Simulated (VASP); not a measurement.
# CuO (P-1) in VASP: settings compared

The runs below take CuO through single point, with LDA, PBE.

Program: VASP 6.6.1. These are calculated values, not measurements. Logs are shortened: lines on timing, memory, paths and dates and some standing lists are left out, and cuts for length are marked.

**1. The cell of the first run**

The typed cell holds 4 atoms: a = 2.880 Å, b = 2.880 Å, c = 5.176 Å, α = 89.81°, β = 89.81°, γ = 89.22°.

**2. Single point, LDA (10.73 Å³/atom)**

The input, INCAR:

```
SYSTEM = CuO
  PREC = Accurate
  ENCUT = 520
  EDIFF = 1E-6
  ISMEAR = -1
  SIGMA = 0.05
  LREAL = .False.
  LASPH = .True.
  NELM = 60
  ALGO = Normal
  ISIF = 2
  LWAVE = .False.
  LCHARG = .True.
  GGA = CA
  LELF = .True.
  LVHAR = .True.
  NBANDS = 25
```

The input, KPOINTS:

```
regular mesh
0
Gamma
  9 9 5
  0 0 0
```

The input, POSCAR:

```
CuO
1.0
    2.8795009639      0.0000000000      0.0000000000
    0.0390727580      2.8792794796      0.0000000000
    0.0174953863      0.0172449008      5.1763391994
Cu O
2 2
Direct
    0.0000000000      0.5000000000      0.0000000000
    0.5000000000      0.0000000000      0.5000000000
    0.9984239700      0.0016717800      0.7498871000
    0.0015760300      0.9983282200      0.2501129000
```

Potentials or basis: VASP PAW LDA potentials, release 64 (Cu, O).

Command:

```console
$ cat potpaw_LDA.64/Cu/POTCAR potpaw_LDA.64/O/POTCAR > POTCAR
$ mpirun -np 1 vasp_std > vasp.out
```

OUTCAR:

```text
SYSTEM = CuO
   PREC = Accurate
   ENCUT = 520
   EDIFF = 1E-6
   ISMEAR = -1
   LREAL = .False.
   LASPH = .True.
   NELM = 60
   ISIF = 2
   GGA = CA

 ion  position               nearest neighbor table
   1  0.000  0.500  0.000-   3 1.94   4 1.94   3 1.94   4 1.94
   2  0.500  0.000  0.500-   3 1.94   4 1.94   4 1.94   3 1.94
   3  0.998  0.002  0.750-   2 1.94   2 1.94   1 1.94   1 1.94
   4  0.002  0.998  0.250-   2 1.94   2 1.94   1 1.94   1 1.94

  LATTYP: Found a base centered monoclinic cell.
 ALAT       =    11.1169163425
 B/A-ratio  =     0.3638182808
 C/A-ratio  =     0.4656324948
 COS(beta)  =    -0.9295148209

  Lattice vectors:

 A1 = (   2.8620055776,  -0.0172449008,  -5.1763391994)
 A2 = (   0.0215773717,   2.8620345788,  -5.1763391994)
 A3 = (   0.0174953863,   0.0172449008,   5.1763391994)

Analysis of symmetry for initial positions (statically):
=====================================================================
 Subroutine PRICEL returns:
 Original cell was already a primitive cell.

 Routine SETGRP: Setting up the symmetry group for a
 base centered monoclinic supercell.

 Subroutine GETGRP returns: Found  2 space group operations
 (whereof  2 operations were pure point group operations)
 out of a pool of  4 trial point group operations.

The static configuration has the point symmetry S_2 .

Analysis of symmetry for dynamics (positions and initial velocities):
=====================================================================
 Subroutine PRICEL returns:
 Original cell was already a primitive cell.

 Routine SETGRP: Setting up the symmetry group for a
 base centered monoclinic supercell.

 Subroutine GETGRP returns: Found  2 space group operations
 (whereof  2 operations were pure point group operations)
 out of a pool of  4 trial point group operations.

The dynamic configuration has the point symmetry S_2 .

 Subroutine INISYM returns: Found  2 space group operations
 (whereof  2 operations are pure point group operations),
 and found     1 'primitive' translations

----------------------------------------------------------------------------------------

                                     Primitive cell

  volume of cell :      42.9164

  direct lattice vectors                    reciprocal lattice vectors
     2.879500964  0.000000000  0.000000000     0.347282398 -0.004712735 -0.001158071
     0.039072758  2.879279480  0.000000000     0.000000000  0.347309112 -0.001157055
     0.017495386  0.017244901  5.176339199     0.000000000  0.000000000  0.193186722

  length of vectors
     2.879500964  2.879544582  5.176397491     0.347316304  0.347311040  0.193186722

  position of ions in fractional coordinates (direct lattice)
     1.000000000  0.500000000  0.000000000
     0.500000000  0.000000000  0.500000000
     0.998423970  0.001671780  0.749887100
     0.001576030  0.998328220  0.250112900

  ion indices of the primitive-cell ions
   primitive index   ion index
                 1           1
                 2           2
                 3           3
                 4           4

----------------------------------------------------------------------------------------

 KPOINTS: regular mesh

Automatic generation of k-mesh.
 Grid dimensions read from file:
 generate k-points for:    9    9    5

 Generating k-lattice:

  Cartesian coordinates                     Fractional coordinates (reciprocal lattice)
     0.038586933 -0.000523637 -0.000128675     0.111111111 -0.000000000 -0.000000000
     0.000000000  0.038589901 -0.000128562     0.000000000  0.111111111 -0.000000000
     0.000000000  0.000000000  0.038637344     0.000000000  0.000000000  0.200000000

  Length of vectors
     0.038590700  0.038590116  0.038637344

  Shift w.r.t. Gamma in fractional coordinates (k-lattice)
     0.000000000  0.000000000  0.000000000

 Subroutine IBZKPT returns following result:
 ===========================================

 Found    203 irreducible k-points:

 Following reciprocal coordinates:
            Coordinates               Weight
  0.000000  0.000000  0.000000      1.000000
  0.111111  0.000000 -0.000000      2.000000
  0.000000 -0.111111  0.000000      2.000000
  0.222222 -0.000000 -0.000000      2.000000
  0.000000 -0.222222  0.000000      2.000000
  0.333333  0.000000 -0.000000      2.000000
[... 16 lines left out ...]
 -0.111111  0.111111 -0.000000      2.000000
  0.222222  0.222222 -0.000000      2.000000
 [... further k-points ...]
   k-points           NKPTS =    203   k-points in BZ     NKDIM =    203   number of bands    NBANDS=     25
   number of dos      NEDOS =    301   number of ions     NIONS =      4
   total plane-waves  NPLWV =  23040
   dimension x,y,z NGX =    24 NGY =   24 NGZ =   40
   dimension x,y,z NGXF=    48 NGYF=   48 NGZF=   80
   ions per type =               2   2
   NGX,Y,Z   is equivalent  to a cutoff of  13.86, 13.86, 12.85 a.u.
   NGXF,Y,Z  is equivalent  to a cutoff of  27.71, 27.71, 25.69 a.u.
 SYSTEM =  CuO
   PREC   = accura    normal or accurate (medium, high low for compatibility)
   ISTART =      0    job   : 0-new  1-cont  2-samecut
   ICHARG =      2    charge: 1-file 2-atom 10-const
   ISPIN  =      1    spin polarized calculation?
   LNONCOLLINEAR =      F non collinear calculations
   LSORBIT =      F    spin-orbit coupling
   LASPH  =      T    aspherical Exc in radial PAW
   ENCUT  =  520.0 eV  38.22 Ry    6.18 a.u.   5.35  5.35  9.62*2*pi/ulx,y,z
   NELM   =     60;   NELMIN=  2; NELMDL= -5     # of ELM steps
   EDIFF  = 0.1E-05   stopping-criterion for ELM
   LREAL  =      F    real-space projection
   EDIFFG = 0.1E-04   stopping-criterion for IOM
   NSW    =      0    number of steps for IOM
   IBRION =     -1    ionic relax: 0-MD 1-quasi-New 2-CG
   NFREE  =      0    steps in history (QN), initial steepest desc. (CG)
   ISIF   =      2    stress and relaxation
   ISYM   =      2    0-nonsym 1-usesym 2-fastsym
   POTIM  = 0.5000    time-step for ionic-motion
   TEBEG  =    0.0;   TEEND  =   0.0 temperature during run
   PSTRESS=    0.0 pullay stress
   NELECT =      34.0000    total number of electrons
   NUPDOWN=      -1.0000    fix difference up-down
   EMIN   =  10.00;   EMAX   =-10.00  energy-range for DOS
   EFERMI =   0.00;   METHOD = LEGACY
   ISMEAR =    -1;   SIGMA  =   0.05  broadening in eV -4-tet -1-fermi 0-gaus
   EFERMI_NEDOS =   21; number of points for ismear=-14 and -15
   IALGO  =     38    algorithm
   IMIX   =      4    mixing-type and parameters
     AMIX     =   0.40;   BMIX     =  1.00
     AMIX_MAG =   1.60;   BMIX_MAG =  1.00
  volume/ion in A,a.u.               =      10.73        72.40
  Fermi-wavevector in a.u.,A,eV,Ry     =   1.514816  2.862587 31.220846  2.294667
  Thomas-Fermi vector in A             =   2.624423
   LORBIT       =      0    0 simple, 1 ext, 2 COOP (PROOUT), +10 PAW based schemes
   GGA     = CA    functional components
   LHFCALC =     F    Hartree Fock is set to
   AEXX    =    0.0000 exact exchange contribution
   IVDW    =     0    specifies the selected vdW correction
   LEPSILON=     F    determine dielectric tensor
   LRPA    =     F    only Hartree local field effects (RPA)
 non-spin polarized calculation
  energy-cutoff  :      520.00
  volume of cell :       42.92
 maximum number of plane-waves:      1171
 NGX is ok and might be reduce to    24

 number of electron      33.9999982 magnetization

 Free energy of the ion-electron system (eV)
  ---------------------------------------------------
  ext. energy  EPLUGINS =         0.00000000
  ---------------------------------------------------
  free energy    TOTEN  =       -23.28603579 eV

  energy without entropy =      -23.26678246  energy(sigma->0) =      -23.27640913

 E-fermi :   4.9054     XC(G=0): -12.0334

 val. band max:        4.8857899210   @ k =   0.4444   0.4444   0.4000
 cond. band min:       4.9364061990   @ k =  -0.1111   0.2222  -0.0000
 fundamental gap:      0.0506162781
 Fermi energy:         4.9054034756

 k-point     1 :       0.0000    0.0000    0.0000
  band No.  band energies     occupation
      1     -14.7716      2.00000
      2     -13.4022      2.00000
      3      -3.4949      2.00000
      4      -0.6585      2.00000
      5      -0.6302      2.00000
      6       1.0280      2.00000
[... 17 lines left out ...]
     24      19.5973      0.00000
     25      19.8175      0.00000

 k-point     2 :       0.1111    0.0000   -0.0000
  band No.  band energies     occupation
      1     -14.6976      2.00000
      2     -13.3780      2.00000
      3      -3.3735      2.00000
      4      -0.7293      2.00000
      5      -0.6056      2.00000
      6       0.4416      2.00000
[... 17 lines left out ...]
     24      19.8033      0.00000
     25      19.9070      0.00000

 k-point     3 :       0.0000   -0.1111    0.0000
  band No.  band energies     occupation
      1     -14.6977      2.00000
      2     -13.3779      2.00000
      3      -3.3737      2.00000
      4      -0.7232      2.00000
      5      -0.6123      2.00000
      6       0.4421      2.00000
[... 17 lines left out ...]
     24      19.8019      0.00000
     25      19.9035      0.00000

 k-point     4 :       0.2222   -0.0000   -0.0000
  band No.  band energies     occupation
      1     -14.5024      2.00000
      2     -13.3161      2.00000
      3      -3.0504      2.00000
      4      -0.8768      2.00000
      5      -0.6982      2.00000
      6      -0.5183      2.00000
[... 17 lines left out ...]
     24      19.7886      0.00000
     25      20.2540      0.00000
[... 477 lines left out ...]
 k-point    22 :      -0.1111    0.2222   -0.0000
  band No.  band energies     occupation
      1     -14.4299      2.00000
      2     -13.2936      2.00000
      3      -2.9264      2.00000
      4      -0.8508      2.00000
      5      -0.6787      2.00000
      6      -0.5866      2.00000
[... 17 lines left out ...]
     24      18.3490      0.00000
     25      20.0043      0.00000

 k-point    23 :      -0.1111    0.1111   -0.0000
  band No.  band energies     occupation
      1     -14.6233      2.00000
      2     -13.3541      2.00000
      3      -3.2509      2.00000
      4      -0.7366      2.00000
      5      -0.6460      2.00000
      6       0.3147      2.00000
[... 17 lines left out ...]
     24      18.6269      0.00000
     25      19.9754      0.00000

 k-point    24 :       0.2222    0.2222   -0.0000
  band No.  band energies     occupation
      1     -14.2464      2.00000
      2     -13.2411      2.00000
      3      -2.6019      2.00000
      4      -0.8227      2.00000
      5      -0.7089      2.00000
      6      -0.6087      2.00000
[... 17 lines left out ...]
     24      17.0171      0.00000
     25      20.4717      0.00000

 [... further k-points ...]

------------------------ aborting loop because EDIFF is reached ----------------------------------------

  FORCE on cell =-STRESS in cart. coord.  units (eV):
  Direction    XX          YY          ZZ          XY          YZ          ZX
  --------------------------------------------------------------------------------------
  -------------------------------------------------------------------------------------
  Total       -1.5536576     -1.5654313     -3.0203404     -0.0369043     -0.0061146     -0.0091648
  in kB      -58.0018882    -58.4414283   -112.7567863     -1.3777283     -0.2282731     -0.3421448
  external PRESSURE =     -76.4000343 kB  Pullay stress =       0.0000000 kB

 VOLUME and BASIS-vectors are now :
 -----------------------------------------------------------------------------
  energy-cutoff  :      520.00
  volume of cell :       42.92
      direct lattice vectors                 reciprocal lattice vectors
     2.879500964  0.000000000  0.000000000     0.347282398 -0.004712735 -0.001158071
     0.039072758  2.879279480  0.000000000     0.000000000  0.347309112 -0.001157055
     0.017495386  0.017244901  5.176339199     0.000000000  0.000000000  0.193186722

 POSITION                                       TOTAL-FORCE (eV/Angst)
 -----------------------------------------------------------------------------------
      0.01954      1.43964      0.00000         0.000000      0.000000      0.000000
      1.44850      0.00862      2.58817         0.000000      0.000000      0.000000
      2.88815      0.01775      3.88167         0.006910     -0.008409      0.010356
      0.04792      2.87878      1.29467        -0.006910      0.008409     -0.010356
 -----------------------------------------------------------------------------------
    total drift:                                0.000000     -0.000000     -0.000000

  FREE ENERGIE OF THE ION-ELECTRON SYSTEM (eV)
  ---------------------------------------------------
  free  energy   TOTEN  =       -23.2860357928 eV

  energy  without entropy=      -23.2667824617  energy(sigma->0) =      -23.27640913
```

It took 1.7 min on 1 thread of Intel Xeon Platinum 8559C (Emerald Rapids), shared host; peak memory 0.28 GiB.

Results:

```yaml
Free_energy: -23.2860 eV
Pressure: -7.6 GPa
Largest_force: 0.015 eV/Å
Band_gap_on_the_k_mesh: zero (bands 17 and 18 overlap by 0.95 eV)
```

Forces in eV/Å, atoms in the order of the input:
```
Cu   0.000  0.000  0.000
Cu   0.000  0.000  0.000
O    0.007 -0.008  0.010
O   -0.007  0.008 -0.010
```

Caveat: the stress differs along the axes, from -11 to -6 GPa; semilocal functionals often make such compounds metallic where correlation or magnetic order opens a gap, which also shifts bond lengths. With open d or f shells a metallic result of LDA can be an artefact of self-interaction; +U or a hybrid may open a gap.

**3. Single point, LDA (10.94 Å³/atom)**

This run uses another cell than the first one, of 10.94 Å³/atom.

The input, INCAR:

```
  ALGO = Normal
  EDIFF = 1E-6
  ENCUT = 520
  GGA = CA
  ISIF = 2
  ISMEAR = -1
  LASPH = True
  LCHARG = True
  LELF = True
  LREAL = False
  LVHAR = True
  LWAVE = False
  NBANDS = 25
  NELM = 100
  PREC = Accurate
  SIGMA = 0.05
```

The input, KPOINTS:

```
k-points
0
Gamma
  9 9 5
```

The input, POSCAR:

```
CuO
1.0
    2.8985710625      0.0000000000      0.0000000000
    0.0393315255      2.8983481113      0.0000000000
    0.0176112532      0.0173591088      5.2106205905
Cu O
2 2
Direct
    0.0000000000      0.5000000000      0.0000000000
    0.5000000000      0.0000000000      0.5000000000
    0.9984239700      0.0016717800      0.7498871000
    0.0015760300      0.9983282200      0.2501129000
```

Potentials or basis: VASP PAW LDA potentials, release 64 (Cu, O).

Command:

```console
$ cat potpaw_LDA.64/Cu/POTCAR potpaw_LDA.64/O/POTCAR > POTCAR
$ mpirun -np 1 vasp_std > vasp.out
```

It took 1.8 min on 1 thread of Intel Xeon Platinum 8559C (Emerald Rapids), shared host; peak memory 0.28 GiB.

Results (log left out):

* Free energy: -23.2382 eV
* Pressure: -10.6 GPa
* Largest force: 0.016 eV/Å
* Band gap on the k mesh: zero (bands 17 and 18 overlap by 0.93 eV)

Forces in eV/Å, atoms in the order of the input:
```
Cu   0.000  0.000  0.000
Cu   0.000  0.000  0.000
O    0.008 -0.009  0.010
O   -0.008  0.009 -0.010
```

Stress tensor (GPa, compression positive):
```
 -8.38  -0.16  -0.04
 -0.16  -8.41  -0.03
 -0.04  -0.03 -15.05
```

Levels at points of the mesh, in eV from the Fermi level:
```
           k point  band 13  band 14  band 15  band 16  band 17  band 18  band 19  band 20  band 21  band 22
(0.00, 0.00, 0.00)    -2.40    -2.35    -2.27    -1.96     0.67     0.71     1.48     6.16     7.21    13.44
```

Caveat: the stress differs along the axes, from -15 to -8 GPa; semilocal functionals often make such compounds metallic where correlation or magnetic order opens a gap, which also shifts bond lengths.

**4. Single point, LDA (11.16 Å³/atom)**

This run uses another cell than the first one, of 11.16 Å³/atom.

The input, INCAR:

```
SYSTEM = CuO
PREC = Accurate ; ENCUT = 520
EDIFF = 1E-6 ; ISMEAR = -1
SIGMA = 0.05 ; LREAL = .False.
LASPH = .True. ; NELM = 80
ALGO = Normal ; ISIF = 2
LWAVE = .False. ; LCHARG = .False.
NBANDS = 25
```

The input, KPOINTS:

```
Automatic mesh
0
Gamma
  9 9 5
  0 0 0
```

The input, POSCAR:

```
CuO
1.0
    2.9173934799      0.0000000000      0.0000000000
    0.0395869322      2.9171690810      0.0000000000
    0.0177256152      0.0174718334      5.2444567372
Cu O
2 2
Direct
    0.0000000000      0.5000000000      0.0000000000
    0.5000000000      0.0000000000      0.5000000000
    0.9984239700      0.0016717800      0.7498871000
    0.0015760300      0.9983282200      0.2501129000
```

Command:

```console
$ cat potpaw_LDA.64/Cu/POTCAR potpaw_LDA.64/O/POTCAR > POTCAR
$ mpirun -np 1 vasp_std > vasp.out
```

It took 1.7 min on 1 thread of Intel Xeon Platinum 8559C (Emerald Rapids), shared host; peak memory 0.28 GiB.

The run converged. Its results:

| Quantity | Value |
| --- | --- |
| Free energy | -23.1752 eV |
| Pressure | -13.2 GPa |
| Largest force | 0.016 eV/Å |
| Band gap on the k mesh | zero (bands 17 and 18 overlap by 0.92 eV) |

Forces in eV/Å, atoms in the order of the input:
```
Cu   0.000  0.000  0.000
Cu   0.000  0.000  0.000
O    0.009 -0.010  0.009
O   -0.009  0.010 -0.009
```

Stress tensor (GPa, compression positive):
```
-10.66  -0.18  -0.05
 -0.18 -10.68  -0.05
 -0.05  -0.05 -18.39
```

Levels at points of the mesh, in eV from the Fermi level:
```csv
k point,band 13,band 14,band 15,band 16,band 17,band 18,band 19,band 20,band 21,band 22
"(0.00, 0.00, 0.00)",-2.33,-2.28,-2.20,-1.91,0.66,0.70,1.43,6.14,7.12,13.36
```

Caveat: the stress differs along the axes, from -18 to -11 GPa; semilocal functionals often make such compounds metallic where correlation or magnetic order opens a gap, which also shifts bond lengths. With open d or f shells a metallic result of LDA can be an artefact of self-interaction; +U or a hybrid may open a gap.

[end of part 1 of 2]

The gap in the log of VASP goes by the Fermi energy; the results here count the filled bands.